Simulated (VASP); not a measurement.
# Zr3O (P6_322) in VASP: further runs, part 2 of 2

VASP 6.6.1.

## (3) Single point, PBEsol

Input file INCAR:

```
  PREC = Accurate
  ENCUT = 520
  EDIFF = 1E-7
  ISMEAR = 0
  SIGMA = 0.15
  LREAL = False
  LASPH = True
  NELM = 80
  ALGO = Normal
  ISIF = 2
  LWAVE = False
  LCHARG = False
  GGA = PS
  NBANDS = 52
```

Input file KPOINTS:

```
regular mesh
0
Gamma
  9 9 8
```

Input file POSCAR:

```
Zr3O
1.0
    5.4137257825      0.0000000000      0.0000000000
   -2.7068628913      4.6884240568      0.0000000000
    0.0000000000      0.0000000000      5.4857283354
Zr O
6 2
Direct
    0.3461873000      0.0000000000      0.0000000000
    0.3461873000      0.3461873000      0.5000000000
    0.0000000000      0.3461873000      0.0000000000
    0.6538127000      0.0000000000      0.5000000000
    0.6538127000      0.6538127000      0.0000000000
    0.0000000000      0.6538127000      0.5000000000
    0.3333333333      0.6666666667      0.2500000000
    0.6666666667      0.3333333333      0.7500000000
```

Potentials or basis: VASP PAW PBE potentials, release 64 (Zr_sv, O).

Launch:

```
cat potpaw_PBE.64/Zr_sv/POTCAR potpaw_PBE.64/O/POTCAR > POTCAR
mpirun -np 1 vasp_std > vasp.out
```

OUTCAR:

```text
PREC = Accurate
   ENCUT = 520
   EDIFF = 1E-7
   ISMEAR = 0
   LREAL = False
   LASPH = True
   NELM = 80
   ISIF = 2
   GGA = PS

 ion  position               nearest neighbor table
   1  0.346  0.000  0.000-   7 2.24   8 2.24   3 3.07   3 3.07   5 3.07   5 3.07   4 3.21   4 3.21
                             5 3.25   3 3.25   6 3.32   6 3.32   2 3.32   2 3.32
   2  0.346  0.346  0.500-   8 2.24   7 2.24   6 3.07   6 3.07   4 3.07   4 3.07   5 3.21   5 3.21
                             4 3.25   6 3.25   3 3.32   3 3.32   1 3.32   1 3.32
   3  0.000  0.346  0.000-   8 2.24   7 2.24   5 3.07   1 3.07   5 3.07   1 3.07   6 3.21   6 3.21
                             1 3.25   5 3.25   2 3.32   2 3.32   4 3.32   4 3.32
   4  0.654  0.000  0.500-   8 2.24   7 2.24   6 3.07   6 3.07   2 3.07   2 3.07   1 3.21   1 3.21
                             2 3.25   6 3.25   3 3.32   3 3.32   5 3.32   5 3.32
   5  0.654  0.654  0.000-   7 2.24   8 2.24   3 3.07   3 3.07   1 3.07   1 3.07   2 3.21   2 3.21
                             1 3.25   3 3.25   6 3.32   6 3.32   4 3.32   4 3.32
   6  0.000  0.654  0.500-   7 2.24   8 2.24   2 3.07   4 3.07   2 3.07   4 3.07   3 3.21   3 3.21
                             4 3.25   2 3.25   5 3.32   5 3.32   1 3.32   1 3.32
   7  0.333  0.667  0.250-   6 2.24   1 2.24   3 2.24   4 2.24   5 2.24   2 2.24
   8  0.667  0.333  0.750-   3 2.24   4 2.24   6 2.24   1 2.24   2 2.24   5 2.24

  LATTYP: Found a hexagonal cell.
 ALAT       =     5.4137257825
 C/A-ratio  =     1.0133000000

  Lattice vectors:

 A1 = (   5.4137257825,   0.0000000000,   0.0000000000)
 A2 = (  -2.7068628913,   4.6884240568,   0.0000000000)
 A3 = (   0.0000000000,   0.0000000000,   5.4857283354)

Analysis of symmetry for initial positions (statically):
=====================================================================
 Subroutine PRICEL returns:
 Original cell was already a primitive cell.

 Routine SETGRP: Setting up the symmetry group for a
 hexagonal supercell.

 Subroutine GETGRP returns: Found 12 space group operations
 (whereof  6 operations were pure point group operations)
 out of a pool of 24 trial point group operations.

The static configuration has the point symmetry D_3 .
 The point group associated with its full space group is D_6 .

Analysis of symmetry for dynamics (positions and initial velocities):
=====================================================================
 Subroutine PRICEL returns:
 Original cell was already a primitive cell.

 Routine SETGRP: Setting up the symmetry group for a
 hexagonal supercell.

 Subroutine GETGRP returns: Found 12 space group operations
 (whereof  6 operations were pure point group operations)
 out of a pool of 24 trial point group operations.

The dynamic configuration has the point symmetry D_3 .
 The point group associated with its full space group is D_6 .

 Subroutine INISYM returns: Found 12 space group operations
 (whereof  6 operations are pure point group operations),
 and found     1 'primitive' translations

----------------------------------------------------------------------------------------

                                     Primitive cell

  volume of cell :     139.2379

  direct lattice vectors                    reciprocal lattice vectors
     5.413725783  0.000000000  0.000000000     0.184715673  0.106645643  0.000000000
    -2.706862891  4.688424057  0.000000000     0.000000000  0.213291287  0.000000000
     0.000000000  0.000000000  5.485728335     0.000000000  0.000000000  0.182291200

  length of vectors
[... 56 lines left out ...]
  0.111111  0.111111  0.000000      6.000000
[... 16 lines left out ...]
  0.333333  0.222222  0.125000     24.000000
  0.333333  0.333333  0.125000      4.000000
 [... further k-points ...]
   k-points           NKPTS =     60   k-points in BZ     NKDIM =     60   number of bands    NBANDS=     52
   number of dos      NEDOS =    301   number of ions     NIONS =      8
   total plane-waves  NPLWV =  67200
   dimension x,y,z NGX =    40 NGY =   40 NGZ =   42
   dimension x,y,z NGXF=    80 NGYF=   80 NGZF=   84
   ions per type =               6   2
   NGX,Y,Z   is equivalent  to a cutoff of  12.28, 12.28, 12.73 a.u.
   NGXF,Y,Z  is equivalent  to a cutoff of  24.57, 24.57, 25.46 a.u.
 SYSTEM =  unknown system
   PREC   = accura    normal or accurate (medium, high low for compatibility)
   ISTART =      0    job   : 0-new  1-cont  2-samecut
   ICHARG =      2    charge: 1-file 2-atom 10-const
   ISPIN  =      1    spin polarized calculation?
   LNONCOLLINEAR =      F non collinear calculations
   LSORBIT =      F    spin-orbit coupling
   LASPH  =      T    aspherical Exc in radial PAW
   ENCUT  =  520.0 eV  38.22 Ry    6.18 a.u.  10.07 10.07 10.20*2*pi/ulx,y,z
   NELM   =     80;   NELMIN=  2; NELMDL= -5     # of ELM steps
   EDIFF  = 0.1E-06   stopping-criterion for ELM
   LREAL  =      F    real-space projection
   EDIFFG = 0.1E-05   stopping-criterion for IOM
   NSW    =      0    number of steps for IOM
   IBRION =     -1    ionic relax: 0-MD 1-quasi-New 2-CG
   NFREE  =      0    steps in history (QN), initial steepest desc. (CG)
   ISIF   =      2    stress and relaxation
   ISYM   =      2    0-nonsym 1-usesym 2-fastsym
   POTIM  = 0.5000    time-step for ionic-motion
   TEBEG  =    0.0;   TEEND  =   0.0 temperature during run
   PSTRESS=    0.0 pullay stress
   NELECT =      84.0000    total number of electrons
   NUPDOWN=      -1.0000    fix difference up-down
   EMIN   =  10.00;   EMAX   =-10.00  energy-range for DOS
   EFERMI =   0.00;   METHOD = LEGACY
   ISMEAR =     0;   SIGMA  =   0.15  broadening in eV -4-tet -1-fermi 0-gaus
   EFERMI_NEDOS =   21; number of points for ismear=-14 and -15
   IALGO  =     38    algorithm
   IMIX   =      4    mixing-type and parameters
     AMIX     =   0.40;   BMIX     =  1.00
     AMIX_MAG =   1.60;   BMIX_MAG =  1.00
  volume/ion in A,a.u.               =      17.40       117.45
  Fermi-wavevector in a.u.,A,eV,Ry     =   1.383297  2.614052 26.034894  1.913511
  Thomas-Fermi vector in A             =   2.507908
   LORBIT       =      0    0 simple, 1 ext, 2 COOP (PROOUT), +10 PAW based schemes
   GGA     = PS    functional components
   LHFCALC =     F    Hartree Fock is set to
   AEXX    =    0.0000 exact exchange contribution
   IVDW    =     0    specifies the selected vdW correction
   LEPSILON=     F    determine dielectric tensor
   LRPA    =     F    only Hartree local field effects (RPA)
 non-spin polarized calculation
 Gauss-broadening in eV      SIGMA  =   0.15
  energy-cutoff  :      520.00
  volume of cell :      139.24
 maximum number of plane-waves:      3783
   NGX = 21   NGY = 21   NGZ = 21

 number of electron      83.9999999 magnetization

 Free energy of the ion-electron system (eV)
  ---------------------------------------------------
  ext. energy  EPLUGINS =         0.00000000
  ---------------------------------------------------
  free energy    TOTEN  =       -76.33576757 eV

  energy without entropy =      -76.24998371  energy(sigma->0) =      -76.29287564

 E-fermi :   9.7689     XC(G=0): -11.7637

 val. band max:        9.7669429282   @ k =   0.3333  -0.0000   0.3750
 cond. band min:       9.7699648414   @ k =   0.2222   0.1111   0.3750
 fundamental gap:      0.0030219131
 Fermi energy:         9.7688913681

 k-point     1 :       0.0000    0.0000    0.0000
  band No.  band energies     occupation
      1     -38.9462      2.00000
      2     -38.8263      2.00000
      3     -38.7374      2.00000
      4     -38.7374      2.00000
      5     -38.7187      2.00000
      6     -38.7187      2.00000
[... 1309 lines left out ...]
     51      13.1379      0.00000
     52      13.1678      0.00000

 [... further k-points ...]
[... 5 lines left out ...]
  --------------------------------------------------------------------------------------
  -------------------------------------------------------------------------------------
  Total        4.2907799      4.2907799     -4.7003026     -0.0000000      0.0000000      0.0000000
  in kB       49.3729845     49.3729845    -54.0852652     -0.0000000      0.0000000      0.0000000
  external PRESSURE =      14.8869013 kB  Pullay stress =       0.0000000 kB

 VOLUME and BASIS-vectors are now :
 -----------------------------------------------------------------------------
  energy-cutoff  :      520.00
  volume of cell :      139.24
      direct lattice vectors                 reciprocal lattice vectors
     5.413725783  0.000000000  0.000000000     0.184715673  0.106645643  0.000000000
    -2.706862891  4.688424057  0.000000000     0.000000000  0.213291287  0.000000000
     0.000000000  0.000000000  5.485728335     0.000000000  0.000000000  0.182291200

 POSITION                                       TOTAL-FORCE (eV/Angst)
 -----------------------------------------------------------------------------------
      1.87416      0.00000      0.00000        -0.528245      0.000000      0.000000
      0.93708      1.62307      2.74286        -0.264123     -0.457474      0.000000
     -0.93708      1.62307      0.00000         0.264123     -0.457474     -0.000000
      3.53956      0.00000      2.74286         0.528245      0.000000     -0.000000
      1.76978      3.06535      0.00000         0.264123      0.457474      0.000000
     -1.76978      3.06535      2.74286        -0.264123      0.457474     -0.000000
     -0.00000      3.12562      1.37143         0.000000      0.000000     -0.000000
      2.70686      1.56281      4.11430         0.000000      0.000000      0.000000
 -----------------------------------------------------------------------------------
    total drift:                                0.000001     -0.000001      0.000000

  FREE ENERGIE OF THE ION-ELECTRON SYSTEM (eV)
  ---------------------------------------------------
  free  energy   TOTEN  =       -76.3357675688 eV

  energy  without entropy=      -76.2499837097  energy(sigma->0) =      -76.29287564
```

Run time: 3.2 min. Hardware: 1 thread of Intel Xeon 6975P-C (Granite Rapids), shared host; peak memory 0.44 GiB.

Results:

```yaml
Free_energy: -76.3358 eV
Pressure: 1.5 GPa
Largest_force: 0.528 eV/Å
Band_gap_on_the_k_mesh: zero (bands 42 and 43 overlap by 0.06 eV)
```

Forces in eV/Å, atoms in the order of the input:
```
Zr  -0.528  0.000  0.000
Zr  -0.264 -0.457  0.000
Zr   0.264 -0.457  0.000
Zr   0.528  0.000  0.000
Zr   0.264  0.457  0.000
Zr  -0.264  0.457  0.000
O    0.000  0.000  0.000
O    0.000  0.000  0.000
```

Caveat: the stress differs along the axes, from -5 to 5 GPa; the PAW data sets were made with another functional, which shifts forces and pressure a little.
